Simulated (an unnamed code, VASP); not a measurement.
**One calculation of Pd, two programs**

Contents of INCAR:

```
  PREC = Accurate
  ENCUT = 520
  EDIFF = 1E-6
  ISMEAR = -1
  SIGMA = 0.05
  LREAL = F
  LASPH = T
  NELM = 150
  ALGO = Normal
  ISIF = 2
  LWAVE = F
  LCHARG = F
  ISPIN = 2
  MAGMOM = 0.5 -0.5
  LORBIT = 11
  LMAXMIX = 4
  GGA = PE
  NBANDS = 21
```

Contents of KPOINTS:

```
regular mesh
0
Gamma
  18 18 13
```

The input POSCAR:

```
Pd
1.0
    2.7920507358      0.0000000000      0.0000000000
    0.0000000000      2.7920507358      0.0000000000
    0.0000000000      0.0000000000      3.9345298848
Pd
2
Direct
    1.0000000000      1.0000000000      0.0000000000
    0.5000000000      0.5000000000      0.5000000000
```

Input for the unnamed code:

```yaml
crystal:
  lattice:
    - [2.7920507358, 0.0, 0.0]
    - [0.0, 2.7920507358, 0.0]
    - [0.0, 0.0, 3.9345298848]
  atoms:
    - { symbol: Pd, position: [1.0, 1.0, 0.0], spin: 0.5 }
    - { symbol: Pd, position: [0.5, 0.5, 0.5], spin: -0.5 }
hamiltonian:
  xc: pbe
  pseudopotentials:
    kind: paw
    paw:
      Pd: "pseudopotentials/Pd.paw"
basis:
  ecutwfc: 420
  fft_grid_basis: typed
kpoints:
  mp_grid: { grid: [18, 18, 13], shift: [0, 0, 0] }
magnetization:
  spin_polarized: true
scf:
  occupations: { method: fermi_dirac, width: 0.05 }
```

Alike in both runs: task single point; functional PBE; k mesh 18 × 18 × 13; occupations fermi-dirac, width 0.05 eV; collinear spin.

|  | VASP | unnamed code |
| --- | --- | --- |
| version | VASP 6.6.1 | unnamed code |
| potentials or method | VASP PAW PBE potentials, release 64 (Pd) | plane waves (420 eV) with PAW, scalar-relativistic |
| plane-wave cutoff (eV) | 520 | 420 |
| valence electrons in the cell | 20 | 36 |

```csv
,VASP,unnamed code,unnamed code less VASP
net moment per atom (μB),0.00,0.00,0.000
```

The functional is the same, so the differences come from potentials, cutoffs and numerics. VASP's potentials hold 20 valence electrons a cell and the unnamed code's 36, so a difference there can come from the potentials and not from the codes. The unnamed code's warnings: seeded moment not kept.
